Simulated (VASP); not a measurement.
# Be3CdO4 in VASP: single point with PBE

Aim: the single point of Be3CdO4 with PBE.

Program: VASP 6.6.1. These are calculated values, not measurements. Logs are shortened: lines on timing, memory, paths and dates and some standing lists are left out, and cuts for length are marked.

## 1. The cell of the first run

The typed cell holds 16 atoms: a = 4.523 Å, b = 4.558 Å, c = 8.658 Å, α = 90.00°, β = 90.00°, γ = 119.75°.

## 2. Single point, PBE

The input, INCAR:

```
PREC     = Accurate       # precision mode
ENCUT    = 520            # plane-wave cutoff, eV
EDIFF    = 1E-7           # SCF threshold, eV
ISMEAR   = 0              # smearing method
SIGMA    = 0.1            # smearing width, eV
LREAL    = Auto         
LASPH    = True           # aspherical terms in the spheres
NELM     = 60             # most SCF steps
ALGO     = Normal         # electronic algorithm
ISIF     = 2              # what is computed and relaxed
LWAVE    = False          # write WAVECAR
LCHARG   = False          # write CHGCAR
GGA      = PE             # functional
NBANDS   = 56             # bands
```

The input, KPOINTS:

```
regular mesh
0
Gamma
  3 3 2
```

The input, POSCAR:

```
Be3CdO4
1.0
    4.5228209895      0.0001324973     -0.0000348926
   -2.2613810316      3.9569854135      0.0000531727
    0.0000341450      0.0004877906      8.6581154126
Be Cd O
6 2 8
Direct
   -0.0276527319     -0.0000047765      0.9999876051
    0.6709617438      0.3331516962      0.9282169575
    0.3377926709      0.6668200795      0.0717767654
    0.9723247164      0.0000227288      0.5000232278
    0.3377815400      0.6668508462      0.4282331171
    0.6709631683      0.3331771698      0.5717834168
    0.3398086062      0.7050718105      0.7500122002
    0.6347295799      0.2949285939      0.2499919213
    0.6369186133      0.6685236506      0.9586510082
   -0.0316242473      0.3314424694      1.0413417212
    0.3132015533      0.9999689766     -0.0000411737
    0.6368766424      0.6685513847      0.5413552990
   -0.0316499314      0.3314821118      0.4586691078
    0.3131957310      1.0000272700      0.4999986071
    0.7635581123      0.3006794151      0.7500009937
    0.4628142326      0.6993065732      0.2499992253
```

Potentials or basis: VASP PAW PBE potentials, release 64 (Be, Cd, O).

Run with:

```console
> cat potpaw_PBE.64/Be/POTCAR potpaw_PBE.64/Cd/POTCAR potpaw_PBE.64/O/POTCAR > POTCAR
> mpirun -np 1 vasp_std > vasp.out
```

OUTCAR:

```text
PREC = Accurate
   ENCUT = 520
   EDIFF = 1E-7
   ISMEAR = 0
   LREAL = Auto
   LASPH = True
   NELM = 60
   ISIF = 2
   GGA = PE

 ion  position               nearest neighbor table
   1  0.972  1.000  1.000-  11 1.54  10 1.56   9 1.56
   2  0.671  0.333  0.928-  15 1.62   9 1.63  10 1.67  11 1.69   8 2.79   7 2.93   7 3.05
   3  0.338  0.667  0.072-  16 1.62  10 1.63   9 1.67  11 1.69   7 2.79   8 2.93   8 3.05
   4  0.972  0.000  0.500-  14 1.54  13 1.56  12 1.56
   5  0.338  0.667  0.428-  16 1.62  13 1.63  12 1.67  14 1.69   7 2.79   8 2.93   8 3.05
   6  0.671  0.333  0.572-  15 1.62  12 1.63  13 1.67  14 1.69   8 2.79   7 2.93   7 3.05
   7  0.340  0.705  0.750-  12 2.31   9 2.31  15 2.33  15 2.42  11 2.58  14 2.58   3 2.79   5 2.79
                             2 2.93   6 2.93   2 3.05   6 3.05
   8  0.635  0.295  0.250-  10 2.31  13 2.31  16 2.33  16 2.42  14 2.58  11 2.58   2 2.79   6 2.79
                             5 2.93   3 2.93   3 3.05   5 3.05
   9  0.637  0.669  0.959-   1 1.56   2 1.63   3 1.67   7 2.31
  10  0.968  0.331  0.041-   1 1.56   3 1.63   2 1.67   8 2.31
  11  0.313  1.000  1.000-   1 1.54   2 1.69   3 1.69   7 2.58   8 2.58
  12  0.637  0.669  0.541-   4 1.56   6 1.63   5 1.67   7 2.31
  13  0.968  0.331  0.459-   4 1.56   5 1.63   6 1.67   8 2.31
  14  0.313  0.000  0.500-   4 1.54   5 1.69   6 1.69   8 2.58   7 2.58
  15  0.764  0.301  0.750-   2 1.62   6 1.62   7 2.33   7 2.42
  16  0.463  0.699  0.250-   3 1.62   5 1.62   8 2.33   8 2.42

  LATTYP: Found a base centered monoclinic cell.
 ALAT       =    19.0395062614
 B/A-ratio  =     0.2375492793
 C/A-ratio  =     0.4547447453
 COS(beta)  =    -0.9095166619

  Lattice vectors:

 A1 = (  -2.2614741029,  -3.9576057014,  -8.6581336927)
 A2 = (   2.2613468866,  -3.9574732041,  -8.6581685853)
 A3 = (   0.0000341450,   0.0004877906,   8.6581154126)

Analysis of symmetry for initial positions (statically):
=====================================================================
 Subroutine PRICEL returns:
 Original cell was already a primitive cell.

 Routine SETGRP: Setting up the symmetry group for a
 base centered monoclinic supercell.

 Subroutine GETGRP returns: Found  1 space group operations
 (whereof  1 operations were pure point group operations)
 out of a pool of  4 trial point group operations.

The static configuration has the point symmetry C_1 .

Analysis of symmetry for dynamics (positions and initial velocities):
=====================================================================
 Subroutine PRICEL returns:
 Original cell was already a primitive cell.

 Routine SETGRP: Setting up the symmetry group for a
 base centered monoclinic supercell.

 Subroutine GETGRP returns: Found  1 space group operations
 (whereof  1 operations were pure point group operations)
 out of a pool of  4 trial point group operations.

The dynamic configuration has the point symmetry C_1 .

 Subroutine INISYM returns: Found  1 space group operations
 (whereof  1 operations are pure point group operations),
 and found     1 'primitive' translations

----------------------------------------------------------------------------------------

                                     Primitive cell

  volume of cell :     154.9546

  direct lattice vectors                    reciprocal lattice vectors
     4.522820990  0.000132497 -0.000034893     0.221097244  0.126355056 -0.000007991
    -2.261381032  3.956985413  0.000053173    -0.000007403  0.252713405 -0.000014238
     0.000034145  0.000487791  8.658115413     0.000000891 -0.000001043  0.115498576

  length of vectors
     4.522820992  4.557584638  8.658115426     0.254655830  0.252713406  0.115498576

  position of ions in fractional coordinates (direct lattice)
     0.972347268  0.999995224  0.999987605
     0.670961744  0.333151696  0.928216957
     0.337792671  0.666820079  0.071776765
     0.972324716  0.000022729  0.500023228
     0.337781540  0.666850846  0.428233117
     0.670963168  0.333177170  0.571783417
[... 8 lines left out ...]
     0.763558112  0.300679415  0.750000994
     0.462814233  0.699306573  0.249999225

  ion indices of the primitive-cell ions
   primitive index   ion index
                 1           1
                 2           2
                 3           3
                 4           4
                 5           5
                 6           6
[... 8 lines left out ...]
                15          15
                16          16

----------------------------------------------------------------------------------------

 KPOINTS: regular mesh

Automatic generation of k-mesh.
 Grid dimensions read from file:
 generate k-points for:    3    3    2

 Generating k-lattice:

  Cartesian coordinates                     Fractional coordinates (reciprocal lattice)
     0.073699081  0.042118352 -0.000002664     0.333333333  0.000000000  0.000000000
    -0.000002468  0.084237802 -0.000004746     0.000000000  0.333333333  0.000000000
     0.000000446 -0.000000521  0.057749288     0.000000000  0.000000000  0.500000000

  Length of vectors
     0.084885277  0.084237802  0.057749288

  Shift w.r.t. Gamma in fractional coordinates (k-lattice)
     0.000000000  0.000000000  0.000000000

 Subroutine IBZKPT returns following result:
 ===========================================

 Found     10 irreducible k-points:

 Following reciprocal coordinates:
            Coordinates               Weight
  0.000000  0.000000  0.000000      1.000000
  0.333333 -0.000000  0.000000      2.000000
  0.000000  0.333333  0.000000      2.000000
  0.333333  0.333333  0.000000      2.000000
 -0.333333  0.333333 -0.000000      2.000000
  0.000000  0.000000  0.500000      1.000000
  0.333333 -0.000000  0.500000      2.000000
  0.000000  0.333333  0.500000      2.000000
  0.333333  0.333333  0.500000      2.000000
 -0.333333  0.333333  0.500000      2.000000
   k-points           NKPTS =     10   k-points in BZ     NKDIM =     10   number of bands    NBANDS=     56
   number of dos      NEDOS =    301   number of ions     NIONS =     16
   total plane-waves  NPLWV =  82944
   dimension x,y,z NGX =    36 NGY =   36 NGZ =   64
   dimension x,y,z NGXF=    72 NGYF=   72 NGZF=  128
   ions per type =               6   2   8
   NGX,Y,Z   is equivalent  to a cutoff of  13.23, 13.13, 12.29 a.u.
   NGXF,Y,Z  is equivalent  to a cutoff of  26.47, 26.26, 24.58 a.u.
 SYSTEM =  unknown system
   PREC   = accura    normal or accurate (medium, high low for compatibility)
   ISTART =      0    job   : 0-new  1-cont  2-samecut
   ICHARG =      2    charge: 1-file 2-atom 10-const
   ISPIN  =      1    spin polarized calculation?
   LNONCOLLINEAR =      F non collinear calculations
   LSORBIT =      F    spin-orbit coupling
   LASPH  =      T    aspherical Exc in radial PAW
   ENCUT  =  520.0 eV  38.22 Ry    6.18 a.u.   8.41  8.47 16.10*2*pi/ulx,y,z
   NELM   =     60;   NELMIN=  2; NELMDL= -5     # of ELM steps
   EDIFF  = 0.1E-06   stopping-criterion for ELM
   LREAL  =      T    real-space projection
   EDIFFG = 0.1E-05   stopping-criterion for IOM
   NSW    =      0    number of steps for IOM
   IBRION =     -1    ionic relax: 0-MD 1-quasi-New 2-CG
   NFREE  =      0    steps in history (QN), initial steepest desc. (CG)
   ISIF   =      2    stress and relaxation
   ISYM   =      2    0-nonsym 1-usesym 2-fastsym
   POTIM  = 0.5000    time-step for ionic-motion
   TEBEG  =    0.0;   TEEND  =   0.0 temperature during run
   PSTRESS=    0.0 pullay stress
   NELECT =      84.0000    total number of electrons
   NUPDOWN=      -1.0000    fix difference up-down
   EMIN   =  10.00;   EMAX   =-10.00  energy-range for DOS
   EFERMI =   0.00;   METHOD = LEGACY
   ISMEAR =     0;   SIGMA  =   0.10  broadening in eV -4-tet -1-fermi 0-gaus
   EFERMI_NEDOS =   21; number of points for ismear=-14 and -15
   IALGO  =     38    algorithm
   IMIX   =      4    mixing-type and parameters
     AMIX     =   0.40;   BMIX     =  1.00
     AMIX_MAG =   1.60;   BMIX_MAG =  1.00
  volume/ion in A,a.u.               =       9.68        65.36
  Fermi-wavevector in a.u.,A,eV,Ry     =   1.334852  2.522504 24.243265  1.781830
  Thomas-Fermi vector in A             =   2.463601
   LORBIT       =      0    0 simple, 1 ext, 2 COOP (PROOUT), +10 PAW based schemes
   GGA     = PE    functional components
   LHFCALC =     F    Hartree Fock is set to
   AEXX    =    0.0000 exact exchange contribution
   IVDW    =     0    specifies the selected vdW correction
   LEPSILON=     F    determine dielectric tensor
   LRPA    =     F    only Hartree local field effects (RPA)
 non-spin polarized calculation
 Gauss-broadening in eV      SIGMA  =   0.10
  energy-cutoff  :      520.00
  volume of cell :      154.95
 maximum number of plane-waves:      4211
 NGX is ok and might be reduce to    36

 number of electron      83.9999984 magnetization

 Free energy of the ion-electron system (eV)
  ---------------------------------------------------
  ext. energy  EPLUGINS =         0.00000000
  ---------------------------------------------------
  free energy    TOTEN  =       -99.14795870 eV

  energy without entropy =      -99.14795870  energy(sigma->0) =      -99.14795870

 E-fermi :   2.3649     XC(G=0): -10.5279

 val. band max:        1.8609528108   @ k =   0.3333   0.3333   0.5000
 cond. band min:       3.8915069427   @ k =   0.0000   0.0000   0.0000
 fundamental gap:      2.0305541319
 Fermi energy:         2.3649076517

 k-point     1 :       0.0000    0.0000    0.0000
  band No.  band energies     occupation
      1     -16.2369      2.00000
      2     -16.0359      2.00000
      3     -14.7945      2.00000
      4     -14.7591      2.00000
      5     -14.5395      2.00000
      6     -14.5297      2.00000
[... 46 lines left out ...]
     53      12.6329      0.00000
     54      12.6702      0.00000
[... 511 lines left out ...]
     53      12.5793      0.00000
     54      13.3291      0.00000
 [bands above 54 left out]

------------------------ aborting loop because EDIFF is reached ----------------------------------------

  FORCE on cell =-STRESS in cart. coord.  units (eV):
  Direction    XX          YY          ZZ          XY          YZ          ZX
  --------------------------------------------------------------------------------------
  -------------------------------------------------------------------------------------
  Total        0.5361736      0.4713009      0.5584867     -0.0027260     -0.0029046     -0.0002922
  in kB        5.5438501      4.8730897      5.7745605     -0.0281855     -0.0300322     -0.0030207
  external PRESSURE =       5.3971668 kB  Pullay stress =       0.0000000 kB

 VOLUME and BASIS-vectors are now :
 -----------------------------------------------------------------------------
  energy-cutoff  :      520.00
  volume of cell :      154.95
      direct lattice vectors                 reciprocal lattice vectors
     4.522820990  0.000132497 -0.000034893     0.221097244  0.126355056 -0.000007991
    -2.261381032  3.956985413  0.000053173    -0.000007403  0.252713405 -0.000014238
     0.000034145  0.000487791  8.658115413     0.000000891 -0.000001043  0.115498576

 POSITION                                       TOTAL-FORCE (eV/Angst)
 -----------------------------------------------------------------------------------
      2.13642      3.95758      8.65803         0.002276     -0.001013     -0.000556
      2.28129      1.31882      8.03660        -0.004062      0.002529     -0.002242
      0.01984      2.63868      0.62148        -0.004384     -0.002471      0.000956
      4.39762      0.00046      4.32922         0.002558     -0.000480     -0.000508
      0.01974      2.63897      3.70772        -0.004834     -0.002685     -0.002054
      2.28123      1.31875      4.95056        -0.005309      0.002673      0.001726
[... 8 lines left out ...]
      2.77351      1.19025      6.49358        -0.014700     -0.000252     -0.000137
      0.51184      2.76733      2.16454        -0.014100      0.000792      0.000374
 -----------------------------------------------------------------------------------
    total drift:                               -0.006044     -0.000348     -0.000387

  FREE ENERGIE OF THE ION-ELECTRON SYSTEM (eV)
  ---------------------------------------------------
  free  energy   TOTEN  =       -99.1479586960 eV

  energy  without entropy=      -99.1479586960  energy(sigma->0) =      -99.14795870
```

Wall time 7.6 min (1 thread of AMD EPYC, shared host); peak memory 0.25 GiB.

What came out:

* Free energy: -99.1480 eV
* Pressure: 0.5 GPa
* Largest force: 0.049 eV/Å
* Band gap on the k mesh: 2.03 eV (least direct gap 2.18 eV)

Forces on the atoms (eV/Å):
```
Be   0.002 -0.001 -0.001
Be  -0.004  0.003 -0.002
Be  -0.004 -0.002  0.001
Be   0.003  0.000 -0.001
Be  -0.005 -0.003 -0.002
Be  -0.005  0.003  0.002
Cd  -0.029 -0.017  0.000
Cd  -0.028  0.017  0.001
O    0.031 -0.003  0.038
O    0.031  0.003 -0.036
O   -0.012  0.000  0.001
O    0.032 -0.003 -0.036
O    0.031  0.004  0.035
O   -0.013  0.000  0.000
O   -0.015  0.000  0.000
O   -0.014  0.001  0.000
```

Stress tensor (GPa, compression positive):
```
0.55 0.00 0.00
0.00 0.49 0.00
0.00 0.00 0.58
```

Levels at points of the mesh, in eV from the valence-band top:
| k point | band 39 | band 40 | band 41 | band 42 | band 43 | band 44 | band 45 | band 46 |
| --- | --- | --- | --- | --- | --- | --- | --- | --- |
| (0.00, 0.00, 0.00) | -0.39 | -0.25 | -0.20 | -0.15 | 2.03 | 4.63 | 7.30 | 7.71 |
| (0.00, 0.00, 0.50) | -0.42 | -0.42 | -0.15 | -0.15 | 3.13 | 3.13 | 7.98 | 7.98 |

Caveat: the k points lie up to 0.53 Å⁻¹ apart. A k mesh can miss the band edges.
